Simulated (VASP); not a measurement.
# Cu (Fm-3m) in VASP: single point with PBE

Aim: the single point of Cu with PBE.

All numbers are computed with VASP 6.6.1; they aren't measurements. Logs are shortened: lines on timing, memory, paths and dates and some standing lists are left out, and cuts for length are marked.

## 1. The cell of the first run

Symmetry: Fm-3m, No. 225, cubic system. Conventional cell: a = 3.629 Å, b = 3.629 Å, c = 3.629 Å, α = 90.00°, β = 90.00°, γ = 90.00°. Within 3.4 Å of Cu (site symmetry m-3m) lie 12 Cu at 2.57 Å.

## 2. Single point, PBE

Contents of INCAR:

```
SYSTEM = Cu
ALGO = Normal
EDIFF = 1E-6
ENCUT = 600
GGA = PE
GGA_COMPAT = .False.
ISIF = 2
ISMEAR = 0
LASPH = .True.
LCHARG = .False.
LREAL = .False.
LWAVE = .False.
NBANDS = 12
NELM = 120
PREC = Accurate
SIGMA = 0.1
```

Contents of KPOINTS:

```
k-points
0
Gamma
  20 20 20
  0 0 0
```

Contents of POSCAR:

```
Cu
1.0
    0.0000000000      1.8144668059      1.8144668059
    1.8144668059      0.0000000000      1.8144668059
    1.8144668059      1.8144668059      0.0000000000
Cu
1
Direct
    0.0000000000      0.0000000000      0.0000000000
```

Potentials or basis: VASP PAW PBE potentials, release 64 (Cu).

Run with:

```bash
$ cat potpaw_PBE.64/Cu/POTCAR > POTCAR
$ mpirun -np 1 vasp_std > vasp.out
```

OUTCAR:

```text
SYSTEM = Cu
   EDIFF = 1E-6
   ENCUT = 600
   GGA = PE
   ISIF = 2
   ISMEAR = 0
   LASPH = .True.
   LREAL = .False.
   NELM = 120
   PREC = Accurate

 ion  position               nearest neighbor table
   1  0.000  0.000  0.000-

  LATTYP: Found a face centered cubic cell.
 ALAT       =     3.6289336118

  Lattice vectors:

 A1 = (   0.0000000000,   1.8144668059,   1.8144668059)
 A2 = (   1.8144668059,   0.0000000000,   1.8144668059)
 A3 = (   1.8144668059,   1.8144668059,   0.0000000000)

Analysis of symmetry for initial positions (statically):
=====================================================================
 Subroutine PRICEL returns:
 Original cell was already a primitive cell.

 Routine SETGRP: Setting up the symmetry group for a
 face centered cubic supercell.

 Subroutine GETGRP returns: Found 48 space group operations
 (whereof 48 operations were pure point group operations)
 out of a pool of 48 trial point group operations.

The static configuration has the point symmetry O_h .

Analysis of symmetry for dynamics (positions and initial velocities):
=====================================================================
 Subroutine PRICEL returns:
 Original cell was already a primitive cell.

 Routine SETGRP: Setting up the symmetry group for a
 face centered cubic supercell.

 Subroutine GETGRP returns: Found 48 space group operations
 (whereof 48 operations were pure point group operations)
 out of a pool of 48 trial point group operations.

The dynamic configuration has the point symmetry O_h .

 Subroutine INISYM returns: Found 48 space group operations
 (whereof 48 operations are pure point group operations),
 and found     1 'primitive' translations

----------------------------------------------------------------------------------------

                                     Primitive cell

  volume of cell :      11.9475

  direct lattice vectors                    reciprocal lattice vectors
     0.000000000  1.814466806  1.814466806    -0.275563046  0.275563046  0.275563046
     1.814466806  0.000000000  1.814466806     0.275563046 -0.275563046  0.275563046
     1.814466806  1.814466806  0.000000000     0.275563046  0.275563046 -0.275563046

  length of vectors
     2.566043565  2.566043565  2.566043565     0.477289196  0.477289196  0.477289196

  position of ions in fractional coordinates (direct lattice)
     0.000000000  0.000000000  0.000000000

  ion indices of the primitive-cell ions
   primitive index   ion index
                 1           1

----------------------------------------------------------------------------------------

 KPOINTS: k-points

Automatic generation of k-mesh.
 Grid dimensions read from file:
 generate k-points for:   20   20   20

 Generating k-lattice:

  Cartesian coordinates                     Fractional coordinates (reciprocal lattice)
    -0.013778152  0.013778152  0.013778152     0.050000000  0.000000000  0.000000000
     0.013778152 -0.013778152  0.013778152     0.000000000  0.050000000  0.000000000
     0.013778152  0.013778152 -0.013778152     0.000000000  0.000000000  0.050000000

  Length of vectors
     0.023864460  0.023864460  0.023864460

  Shift w.r.t. Gamma in fractional coordinates (k-lattice)
     0.000000000  0.000000000  0.000000000

 Subroutine IBZKPT returns following result:
 ===========================================

 Found    256 irreducible k-points:

 Following reciprocal coordinates:
            Coordinates               Weight
  0.000000  0.000000  0.000000      1.000000
  0.050000  0.000000  0.000000      8.000000
  0.100000  0.000000  0.000000      8.000000
  0.150000  0.000000  0.000000      8.000000
  0.200000  0.000000  0.000000      8.000000
  0.250000  0.000000  0.000000      8.000000
[... 16 lines left out ...]
 -0.400000  0.050000  0.000000     24.000000
 -0.350000  0.050000  0.000000     24.000000
 [... further k-points ...]
   k-points           NKPTS =    256   k-points in BZ     NKDIM =    256   number of bands    NBANDS=     12
   number of dos      NEDOS =    301   number of ions     NIONS =      1
   total plane-waves  NPLWV =  13824
   dimension x,y,z NGX =    24 NGY =   24 NGZ =   24
   dimension x,y,z NGXF=    48 NGYF=   48 NGZF=   48
   ions per type =               1
   NGX,Y,Z   is equivalent  to a cutoff of  15.55, 15.55, 15.55 a.u.
   NGXF,Y,Z  is equivalent  to a cutoff of  31.10, 31.10, 31.10 a.u.
 SYSTEM =  Cu
   PREC   = accura    normal or accurate (medium, high low for compatibility)
   ISTART =      0    job   : 0-new  1-cont  2-samecut
   ICHARG =      2    charge: 1-file 2-atom 10-const
   ISPIN  =      1    spin polarized calculation?
   LNONCOLLINEAR =      F non collinear calculations
   LSORBIT =      F    spin-orbit coupling
   LASPH  =      T    aspherical Exc in radial PAW
   ENCUT  =  600.0 eV  44.10 Ry    6.64 a.u.   5.13  5.13  5.13*2*pi/ulx,y,z
   NELM   =    120;   NELMIN=  2; NELMDL= -5     # of ELM steps
   EDIFF  = 0.1E-05   stopping-criterion for ELM
   LREAL  =      F    real-space projection
   EDIFFG = 0.1E-04   stopping-criterion for IOM
   NSW    =      0    number of steps for IOM
   IBRION =     -1    ionic relax: 0-MD 1-quasi-New 2-CG
   NFREE  =      0    steps in history (QN), initial steepest desc. (CG)
   ISIF   =      2    stress and relaxation
   ISYM   =      2    0-nonsym 1-usesym 2-fastsym
   POTIM  = 0.5000    time-step for ionic-motion
   TEBEG  =    0.0;   TEEND  =   0.0 temperature during run
   PSTRESS=    0.0 pullay stress
   NELECT =      11.0000    total number of electrons
   NUPDOWN=      -1.0000    fix difference up-down
   EMIN   =  10.00;   EMAX   =-10.00  energy-range for DOS
   EFERMI =   0.00;   METHOD = LEGACY
   ISMEAR =     0;   SIGMA  =   0.10  broadening in eV -4-tet -1-fermi 0-gaus
   EFERMI_NEDOS =   21; number of points for ismear=-14 and -15
   IALGO  =     38    algorithm
   IMIX   =      4    mixing-type and parameters
     AMIX     =   0.40;   BMIX     =  1.00
     AMIX_MAG =   1.60;   BMIX_MAG =  1.00
  volume/ion in A,a.u.               =      11.95        80.63
  Fermi-wavevector in a.u.,A,eV,Ry     =   1.592624  3.009624 34.510531  2.536452
  Thomas-Fermi vector in A             =   2.690981
   LORBIT       =      0    0 simple, 1 ext, 2 COOP (PROOUT), +10 PAW based schemes
   GGA     = PE    functional components
   LHFCALC =     F    Hartree Fock is set to
   AEXX    =    0.0000 exact exchange contribution
   IVDW    =     0    specifies the selected vdW correction
   LEPSILON=     F    determine dielectric tensor
   LRPA    =     F    only Hartree local field effects (RPA)
 non-spin polarized calculation
 Gauss-broadening in eV      SIGMA  =   0.10
  energy-cutoff  :      600.00
  volume of cell :       11.95
 maximum number of plane-waves:       415
 NGX is ok and might be reduce to    24

 number of electron      10.9999998 magnetization

 Free energy of the ion-electron system (eV)
  ---------------------------------------------------
  ext. energy  EPLUGINS =         0.00000000
  ---------------------------------------------------
  free energy    TOTEN  =        -3.72940302 eV

  energy without entropy =       -3.72807060  energy(sigma->0) =       -3.72873681

 E-fermi :   7.4168     XC(G=0): -12.6589

 val. band max:        7.3982447307   @ k =   0.5000   0.2500   0.1000
 cond. band min:       7.4640538666   @ k =   0.5000   0.3500   0.1500
 fundamental gap:      0.0658091359
 Fermi energy:         7.4167935736

 k-point     1 :       0.0000    0.0000    0.0000
  band No.  band energies     occupation
      1      -1.8203      2.00000
      2       4.4529      2.00000
      3       4.4529      2.00000
      4       4.4529      2.00000
      5       5.2604      2.00000
      6       5.2604      2.00000
      7      29.9446      0.00000
      8      32.4999      0.00000
      9      32.4999      0.00000
     10      32.4999      0.00000
     11      34.9831      0.00000
     12      34.9831      0.00000

 k-point     2 :       0.0500    0.0000    0.0000
  band No.  band energies     occupation
      1      -1.7299      2.00000
      2       4.4338      2.00000
      3       4.4701      2.00000
      4       4.4701      2.00000
      5       5.2535      2.00000
      6       5.2535      2.00000
      7      29.4381      0.00000
      8      31.2875      0.00000
      9      32.1945      0.00000
     10      32.1945      0.00000
     11      35.4183      0.00000
     12      35.4183      0.00000

 k-point     3 :       0.1000    0.0000    0.0000
  band No.  band energies     occupation
      1      -1.4609      2.00000
      2       4.3809      2.00000
      3       4.5160      2.00000
      4       4.5160      2.00000
      5       5.2381      2.00000
      6       5.2381      2.00000
      7      27.3936      0.00000
      8      30.6628      0.00000
      9      31.6034      0.00000
     10      31.6034      0.00000
     11      36.3693      0.00000
     12      36.3693      0.00000

 k-point     4 :       0.1500    0.0000    0.0000
  band No.  band energies     occupation
      1      -1.0214      2.00000
      2       4.3073      2.00000
      3       4.5727      2.00000
      4       4.5727      2.00000
      5       5.2311      2.00000
      6       5.2311      2.00000
      7      24.8320      0.00000
      8      30.4346      0.00000
      9      31.0124      0.00000
     10      31.0124      0.00000
     11      36.8512      0.00000
     12      37.2970      0.00000

 k-point     5 :       0.2000    0.0000    0.0000
  band No.  band energies     occupation
      1      -0.4279      2.00000
      2       4.2362      2.00000
      3       4.6102      2.00000
      4       4.6102      2.00000
      5       5.2597      2.00000
      6       5.2597      2.00000
      7      22.2671      0.00000
      8      30.1660      0.00000
      9      30.5006      0.00000
     10      30.5006      0.00000
     11      36.8163      0.00000
     12      36.9165      0.00000
[... 228 lines left out ...]
      1       2.4760      2.00000
      2       4.3900      2.00000
      3       4.4507      2.00000
      4       5.4853      2.00000
      5       5.8206      2.00000
      6       6.8232      2.00000
      7      11.2465      0.00000
      8      27.6708      0.00000
      9      28.5904      0.00000
     10      28.8109      0.00000
     11      33.1965      0.00000
     12      33.4224      0.00000

 k-point    22 :      -0.4500    0.0500    0.0000
  band No.  band energies     occupation
      1       2.4592      2.00000
      2       4.3978      2.00000
      3       4.4511      2.00000
      4       5.4685      2.00000
      5       5.7845      2.00000
      6       6.6965      2.00000
      7      11.4820      0.00000
      8      27.3716      0.00000
      9      28.8484      0.00000
     10      29.0757      0.00000
     11      32.8270      0.00000
     12      33.6643      0.00000

 k-point    23 :      -0.4000    0.0500    0.0000
  band No.  band energies     occupation
      1       2.3192      2.00000
      2       4.4294      2.00000
      3       4.4748      2.00000
      4       5.1731      2.00000
      5       5.6972      2.00000
      6       6.1642      2.00000
      7      12.8150      0.00000
      8      27.1705      0.00000
      9      29.0958      0.00000
     10      29.7060      0.00000
     11      32.6574      0.00000
     12      34.0276      0.00000

 k-point    24 :      -0.3500    0.0500    0.0000
  band No.  band energies     occupation
      1       1.9700      2.00000
      2       4.4790      2.00000
      3       4.5180      2.00000
      4       4.6539      2.00000
      5       5.5706      2.00000
      6       5.8495      2.00000
      7      14.6567      0.00000
      8      27.1041      0.00000
      9      29.5006      0.00000
     10      30.4143      0.00000
     11      32.7440      0.00000
     12      34.4662      0.00000

 [... further k-points ...]
[... 5 lines left out ...]
  --------------------------------------------------------------------------------------
  -------------------------------------------------------------------------------------
  Total        0.0548119      0.0548119      0.0548119      0.0000000      0.0000000     -0.0000000
  in kB        7.3503524      7.3503524      7.3503524      0.0000000      0.0000000     -0.0000000
  external PRESSURE =       7.3503524 kB  Pullay stress =       0.0000000 kB

 VOLUME and BASIS-vectors are now :
 -----------------------------------------------------------------------------
  energy-cutoff  :      600.00
  volume of cell :       11.95
      direct lattice vectors                 reciprocal lattice vectors
     0.000000000  1.814466806  1.814466806    -0.275563046  0.275563046  0.275563046
     1.814466806  0.000000000  1.814466806     0.275563046 -0.275563046  0.275563046
     1.814466806  1.814466806  0.000000000     0.275563046  0.275563046 -0.275563046

 POSITION                                       TOTAL-FORCE (eV/Angst)
 -----------------------------------------------------------------------------------
      0.00000      0.00000      0.00000        -0.000000      0.000000      0.000000
 -----------------------------------------------------------------------------------
    total drift:                               -0.000000      0.000000     -0.000000

  FREE ENERGIE OF THE ION-ELECTRON SYSTEM (eV)
  ---------------------------------------------------
  free  energy   TOTEN  =        -3.7294030171 eV

  energy  without entropy=       -3.7280705984  energy(sigma->0) =       -3.72873681
```

It took 27 s on 1 thread of Intel Xeon 8481C, shared host; peak memory 0.17 GiB.

What came out:

```
Free energy            : -3.7294 eV
Pressure               : 0.7 GPa
Band gap on the k mesh : zero (an odd number of electrons rules out a gap without spin polarisation)
```

The gap in the log of VASP goes by the Fermi energy; the results here count the filled bands.